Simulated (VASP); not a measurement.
# CoO (Fm-3m) in VASP: a series of runs

The runs below take CoO through relaxation of cell and atoms, single point, with PBE.

All numbers are computed with VASP 6.6.1; they aren't measurements. Logs are shortened: lines on timing, memory, paths and dates and some standing lists are left out, and cuts for length are marked.

## 1. The cell of the first run

Symmetry: Fm-3m, No. 225, cubic system. Conventional cell: a = 4.293 Å, b = 4.293 Å, c = 4.293 Å, α = 90.00°, β = 90.00°, γ = 90.00°. Within 2.8 Å of Co (site symmetry m-3m) lie 6 O at 2.15 Å. Within 2.8 Å of O (site symmetry m-3m) lie 6 Co at 2.15 Å.

## 2. Relaxation of cell and atoms, PBE, collinear spin, ferromagnetic start

INCAR reads:

```
SYSTEM = CoO
ALGO = Normal ; EDIFF = 1E-7
EDIFFG = -0.01 ; ENCUT = 600
GGA = PE ; GGA_COMPAT = .FALSE.
IBRION = 2 ; ISIF = 3
ISMEAR = -1 ; ISPIN = 2
LASPH = .TRUE. ; LCHARG = .FALSE.
LMAXMIX = 4 ; LORBIT = 11
LREAL = .FALSE. ; LWAVE = .FALSE.
MAGMOM = 3 0 ; NELM = 200
NELMIN = 4 ; NSW = 100
PREC = Accurate ; SIGMA = 0.0176
```

KPOINTS reads:

```
k-points
0
G
  9 9 9
  0 0 0
```

POSCAR reads:

```
CoO
1.0
    0.0000000000      2.1467090200      2.1467090200
    2.1467090200      0.0000000000      2.1467090200
    2.1467090200      2.1467090200      0.0000000000
Co O
1 1
Direct
    0.0000000000      0.0000000000      0.0000000000
    0.5000000000      0.5000000000      0.5000000000
```

Potentials or basis: VASP PAW PBE potentials, release 64 (Co, O).

The run is started by

```
cat potpaw_PBE.64/Co/POTCAR potpaw_PBE.64/O/POTCAR > POTCAR
mpirun -np 1 vasp_std > vasp.out
```

OUTCAR:

```text
SYSTEM = CoO
   EDIFF = 1E-7
   EDIFFG = -0.01
   ENCUT = 600
   GGA = PE
   IBRION = 2
   ISIF = 3
   ISMEAR = -1
   ISPIN = 2
   LASPH = .TRUE.
   LORBIT = 11
   LREAL = .FALSE.
   NELM = 200
   NELMIN = 4
   NSW = 100
   PREC = Accurate

 ion  position               nearest neighbor table
   1  0.000  0.000  0.000-   2 2.15   2 2.15   2 2.15   2 2.15   2 2.15   2 2.15
   2  0.500  0.500  0.500-   1 2.15   1 2.15   1 2.15   1 2.15   1 2.15   1 2.15

  LATTYP: Found a face centered cubic cell.
 ALAT       =     4.2934180400

  Lattice vectors:

 A1 = (   0.0000000000,   2.1467090200,   2.1467090200)
 A2 = (   2.1467090200,   0.0000000000,   2.1467090200)
 A3 = (   2.1467090200,   2.1467090200,   0.0000000000)

Analysis of symmetry for initial positions (statically):
=====================================================================
 Subroutine PRICEL returns:
 Original cell was already a primitive cell.

 Routine SETGRP: Setting up the symmetry group for a
 face centered cubic supercell.

 Subroutine GETGRP returns: Found 48 space group operations
 (whereof 48 operations were pure point group operations)
 out of a pool of 48 trial point group operations.

The static configuration has the point symmetry O_h .

Analysis of symmetry for dynamics (positions and initial velocities):
=====================================================================
 Subroutine PRICEL returns:
 Original cell was already a primitive cell.

 Routine SETGRP: Setting up the symmetry group for a
 face centered cubic supercell.

 Subroutine GETGRP returns: Found 48 space group operations
 (whereof 48 operations were pure point group operations)
 out of a pool of 48 trial point group operations.

The dynamic configuration has the point symmetry O_h .

Analysis of structural, dynamic, and magnetic symmetry:
=====================================================================
 Subroutine PRICEL returns:
 Original cell was already a primitive cell.

 Routine SETGRP: Setting up the symmetry group for a
 face centered cubic supercell.

 Subroutine GETGRP returns: Found 48 space group operations
 (whereof 48 operations were pure point group operations)
 out of a pool of 48 trial point group operations.

The overall configuration has the point symmetry O_h .

 Subroutine INISYM returns: Found 48 space group operations
 (whereof 48 operations are pure point group operations),
 and found     1 'primitive' translations

----------------------------------------------------------------------------------------

                                     Primitive cell

  volume of cell :      19.7856

  direct lattice vectors                    reciprocal lattice vectors
     0.000000000  2.146709020  2.146709020    -0.232914659  0.232914659  0.232914659
     2.146709020  0.000000000  2.146709020     0.232914659 -0.232914659  0.232914659
     2.146709020  2.146709020  0.000000000     0.232914659  0.232914659 -0.232914659

  length of vectors
     3.035905011  3.035905011  3.035905011     0.403420024  0.403420024  0.403420024

  position of ions in fractional coordinates (direct lattice)
     0.000000000  0.000000000  0.000000000
     0.500000000  0.500000000  0.500000000

  ion indices of the primitive-cell ions
   primitive index   ion index
                 1           1
                 2           2

----------------------------------------------------------------------------------------

 KPOINTS: k-points

Automatic generation of k-mesh.
 Grid dimensions read from file:
 generate k-points for:    9    9    9

 Generating k-lattice:

  Cartesian coordinates                     Fractional coordinates (reciprocal lattice)
    -0.025879407  0.025879407  0.025879407     0.111111111  0.000000000  0.000000000
     0.025879407 -0.025879407  0.025879407     0.000000000  0.111111111  0.000000000
     0.025879407  0.025879407 -0.025879407     0.000000000  0.000000000  0.111111111

  Length of vectors
     0.044824447  0.044824447  0.044824447

  Shift w.r.t. Gamma in fractional coordinates (k-lattice)
     0.000000000  0.000000000  0.000000000

 Subroutine IBZKPT returns following result:
 ===========================================

 Found     35 irreducible k-points:

 Following reciprocal coordinates:
            Coordinates               Weight
  0.000000  0.000000  0.000000      1.000000
  0.111111  0.000000  0.000000      8.000000
  0.222222  0.000000  0.000000      8.000000
  0.333333  0.000000  0.000000      8.000000
  0.444444  0.000000  0.000000      8.000000
  0.111111  0.111111  0.000000      6.000000
[... 16 lines left out ...]
 -0.333333  0.333333  0.000000     12.000000
  0.444444  0.444444  0.000000      6.000000
 [... further k-points ...]
   k-points           NKPTS =     35   k-points in BZ     NKDIM =     35   number of bands    NBANDS=     13
   number of dos      NEDOS =    301   number of ions     NIONS =      2
   total plane-waves  NPLWV =  13824
   dimension x,y,z NGX =    24 NGY =   24 NGZ =   24
   dimension x,y,z NGXF=    48 NGYF=   48 NGZF=   48
   ions per type =               1   1
   NGX,Y,Z   is equivalent  to a cutoff of  13.14, 13.14, 13.14 a.u.
   NGXF,Y,Z  is equivalent  to a cutoff of  26.28, 26.28, 26.28 a.u.
 SYSTEM =  CoO
   PREC   = accura    normal or accurate (medium, high low for compatibility)
   ISTART =      0    job   : 0-new  1-cont  2-samecut
   ICHARG =      2    charge: 1-file 2-atom 10-const
   ISPIN  =      2    spin polarized calculation?
   LNONCOLLINEAR =      F non collinear calculations
   LSORBIT =      F    spin-orbit coupling
   LASPH  =      T    aspherical Exc in radial PAW
   ENCUT  =  600.0 eV  44.10 Ry    6.64 a.u.   6.06  6.06  6.06*2*pi/ulx,y,z
   NELM   =    200;   NELMIN=  4; NELMDL= -5     # of ELM steps
   EDIFF  = 0.1E-06   stopping-criterion for ELM
   LREAL  =      F    real-space projection
   EDIFFG = -.1E-01   stopping-criterion for IOM
   NSW    =    100    number of steps for IOM
   IBRION =      2    ionic relax: 0-MD 1-quasi-New 2-CG
   NFREE  =      1    steps in history (QN), initial steepest desc. (CG)
   ISIF   =      3    stress and relaxation
   ISYM   =      2    0-nonsym 1-usesym 2-fastsym
   POTIM  = 0.5000    time-step for ionic-motion
   TEBEG  =    0.0;   TEEND  =   0.0 temperature during run
   PSTRESS=    0.0 pullay stress
   NELECT =      15.0000    total number of electrons
   NUPDOWN=      -1.0000    fix difference up-down
   EMIN   =  10.00;   EMAX   =-10.00  energy-range for DOS
   EFERMI =   0.00;   METHOD = LEGACY
   ISMEAR =    -1;   SIGMA  =   0.02  broadening in eV -4-tet -1-fermi 0-gaus
   EFERMI_NEDOS =   21; number of points for ismear=-14 and -15
   IALGO  =     38    algorithm
   IMIX   =      4    mixing-type and parameters
     AMIX     =   0.40;   BMIX     =  1.00
     AMIX_MAG =   1.60;   BMIX_MAG =  1.00
  volume/ion in A,a.u.               =       9.89        66.76
  Fermi-wavevector in a.u.,A,eV,Ry     =   1.492756  2.820899 30.318128  2.228320
  Thomas-Fermi vector in A             =   2.605243
   LORBIT       =     11    0 simple, 1 ext, 2 COOP (PROOUT), +10 PAW based schemes
   GGA     = PE    functional components
   LHFCALC =     F    Hartree Fock is set to
   AEXX    =    0.0000 exact exchange contribution
   IVDW    =     0    specifies the selected vdW correction
   LEPSILON=     F    determine dielectric tensor
   LRPA    =     F    only Hartree local field effects (RPA)
 conjugate gradient relaxation of ions
 spin polarized calculation
  energy-cutoff  :      600.00
  volume of cell :       19.79
 maximum number of plane-waves:       680
   NGX = 13   NGY = 13   NGZ = 13

--------------------------------------- Ionic step        1  -------------------------------------------

 number of electron      15.0000006 magnetization       2.9849214

 Free energy of the ion-electron system (eV)
  ---------------------------------------------------
  ext. energy  EPLUGINS =         0.00000000
  ---------------------------------------------------
  free energy    TOTEN  =       -13.03859996 eV

  energy without entropy =      -13.03472519  energy(sigma->0) =      -13.03666257

------------------------ aborting loop because EDIFF is reached ----------------------------------------

  FORCE on cell =-STRESS in cart. coord.  units (eV):
  Direction    XX          YY          ZZ          XY          YZ          ZX
  --------------------------------------------------------------------------------------
  -------------------------------------------------------------------------------------
  Total       -0.7183803     -0.7183803     -0.7183803     -0.0000000      0.0000000      0.0000000
  in kB      -58.1721998    -58.1721998    -58.1721998     -0.0000000      0.0000000      0.0000000
  external PRESSURE =     -58.1721998 kB  Pullay stress =       0.0000000 kB
[... 57 lines left out ...]
  energy  without entropy=      -13.0483070876  energy(sigma->0) =      -13.05032294

--------------------------------------- Ionic step        3  -------------------------------------------

 number of electron      15.0000003 magnetization       2.8003280

 Free energy of the ion-electron system (eV)
  ---------------------------------------------------
  ext. energy  EPLUGINS =         0.00000000
  ---------------------------------------------------
  free energy    TOTEN  =       -13.05347735 eV

  energy without entropy =      -13.04940528  energy(sigma->0) =      -13.05144131

 E-fermi :   8.1637     XC(G=0): -12.5087

 val. band max:        8.1617648019   @ k =  -0.4444   0.3333   0.0000
 cond. band min:       8.1821057694   @ k =   0.3333   0.2222   0.0000
 fundamental gap:      0.0203409675
 Fermi energy:         8.1637096098

 spin component 1

 k-point     1 :       0.0000    0.0000    0.0000
  band No.  band energies     occupation
      1     -12.2097      1.00000
      2       4.9360      1.00000
      3       4.9360      1.00000
      4       4.9467      1.00000
      5       4.9467      1.00000
      6       4.9467      1.00000
      7       5.1249      1.00000
      8       5.1249      1.00000
      9       5.1249      1.00000
     10       9.2479      0.00000
     11      25.0682      0.00000
     12      26.4401      0.00000
     13      26.4402      0.00000
[... 353 lines left out ...]
 k-point    24 :       0.4444    0.4444    0.0000
  band No.  band energies     occupation
      1     -10.9575      1.00000
      2       1.1633      1.00000
      3       3.7104      1.00000
      4       3.7104      1.00000
      5       4.2604      1.00000
      6       5.2856      1.00000
      7       5.9224      1.00000
      8       6.1939      1.00000
      9       6.1939      1.00000
     10      14.2105      0.00000
     11      18.1032      0.00000
     12      19.9924      0.00000
     13      24.0717      0.00000

 [... further k-points ...]

 spin component 2

 k-point     1 :       0.0000    0.0000    0.0000
  band No.  band energies     occupation
      1     -11.7525      1.00000
      2       5.4561      1.00000
      3       5.4561      1.00000
      4       5.4561      1.00000
      5       7.0164      1.00000
      6       7.0165      1.00000
      7       7.0165      1.00000
      8       8.1926      0.16253
      9       8.1927      0.16145
     10       9.7614      0.00000
     11      24.9839      0.00000
     12      26.9165      0.00000
     13      26.9166      0.00000
[... 397 lines left out ...]
  FREE ENERGIE OF THE ION-ELECTRON SYSTEM (eV)
  ---------------------------------------------------
  free  energy   TOTEN  =       -13.0534773466 eV

  energy  without entropy=      -13.0494052777  energy(sigma->0) =      -13.05144131

 reached required accuracy - stopping structural energy minimisation

 total charge

# of ion       s       p       d       tot
------------------------------------------
    1        0.297   0.366   7.164   7.828
    2        1.553   3.429   0.000   4.983
--------------------------------------------------
tot          1.851   3.796   7.164  12.811

 magnetization (x)

# of ion       s       p       d       tot
------------------------------------------
    1        0.021   0.018   2.445   2.485
    2        0.029   0.240   0.000   0.269
--------------------------------------------------
tot          0.050   0.258   2.445   2.753
```

It took 42 s on 1 thread of Intel Xeon 8481C, shared host; peak memory 0.16 GiB.

What came out:

* Free energy: -13.0535 eV
* Relaxed volume: 9.50 Å³/atom
* Relaxed cell: a = 2.995 Å, b = 2.995 Å, c = 2.995 Å, α = 60.00°, β = 60.00°, γ = 60.00°
* Space group after relaxing (to 0.1 Å): Fm-3m (No. 225)
* Energy gained by relaxing: 7.4 meV/atom
* Ionic steps: 3
* Pressure after relaxing: -0.1 GPa
* Net moment: 2.80 μB per cell
* Site moments: Co +2.48; O +0.27 μB
* Valence electrons inside the program's atomic spheres: Co 7.83; O 4.98

Step by step:
```tsv
step	energy change (eV)	largest force (eV/Å)	pressure (GPa)	volume (Å³)
1	0.0000	0.0000	-5.82	19.79
2	-0.0137	0.0000	1.84	18.77
3	-0.0149	0.0000	-0.14	18.99
```

Final structure:
```
CELL_PARAMETERS angstrom
0.00000 2.11758 2.11758
2.11758 0.00000 2.11758
2.11758 2.11758 0.00000
ATOMIC_POSITIONS crystal
Co 0.00000 0.00000 0.00000
O 0.50000 0.50000 0.50000
```

Levels at points of the mesh, in eV from the Fermi level:
Spin up:
```
           k point  band 7  band 8  band 9  band 10  band 11  band 12
(0.00, 0.00, 0.00)   -3.04   -3.04   -3.04     1.08    16.90    18.28
```
Spin down:
```
           k point  band 4  band 5  band 6  band 7  band 8  band 9
(0.00, 0.00, 0.00)   -2.71   -1.15   -1.15   -1.15    0.03    0.03
```

Caveat: a cell with one magnetic atom can't hold antiferromagnetic order, which such compounds often take; semilocal functionals often make such compounds metallic where correlation or magnetic order opens a gap, which also shifts bond lengths.

## 3. Single point, PBE, collinear spin, ferromagnetic start

This run uses another cell than the first one, of 9.58 Å³/atom.

INCAR reads:

```
SYSTEM = CoO
  PREC = Accurate
  ENCUT = 600
  EDIFF = 1E-6
  ISMEAR = -1
  SIGMA = 0.0176
  LREAL = .False.
  LASPH = .True.
  NELM = 200
  ALGO = Normal
  ISIF = 2
  LWAVE = .False.
  LCHARG = .False.
  ISPIN = 2
  MAGMOM = 3 0
  LORBIT = 11
  LMAXMIX = 4
  GGA = PE
  NBANDS = 18
  GGA_COMPAT = .False.
```

KPOINTS reads:

```
regular mesh
0
Gamma
  9 9 9
  0 0 0
```

POSCAR reads:

```
CoO
1.0
    0.0000000000      2.1234820208      2.1234820208
    2.1234820208      0.0000000000      2.1234820208
    2.1234820208      2.1234820208      0.0000000000
Co O
1 1
Direct
    0.0000000000      0.0000000000      0.0000000000
    0.5000000000      0.5000000000      0.5000000000
```

Potentials or basis: VASP PAW PBE potentials, release 64 (Co, O).

The run is started by

```
cat potpaw_PBE.64/Co/POTCAR potpaw_PBE.64/O/POTCAR > POTCAR
mpirun -np 1 vasp_std > vasp.out
```

It took 23 s on 1 thread of Intel Xeon 8481C, shared host; peak memory 0.16 GiB.

The run converged. Its results:

- Free energy: -13.0510 eV
- Pressure: -1.4 GPa
- Net moment: 2.83 μB per cell
- Site moments: Co +2.50; O +0.28 μB
- Valence electrons inside the program's atomic spheres: Co 7.81; O 4.98

Levels at points of the mesh, in eV from the Fermi level:
Spin up:
```csv
k point,band 7,band 8,band 9,band 10,band 11,band 12
"(0.00, 0.00, 0.00)",-3.04,-3.04,-3.04,1.04,16.88,18.21
```
Spin down:
```tsv
k point	band 4	band 5	band 6	band 7	band 8	band 9
(0.00, 0.00, 0.00)	-2.65	-1.13	-1.13	-1.13	0.04	0.04
```

Caveat: a cell with one magnetic atom can't hold antiferromagnetic order, which such compounds often take; semilocal functionals often make such compounds metallic where correlation or magnetic order opens a gap, which also shifts bond lengths.
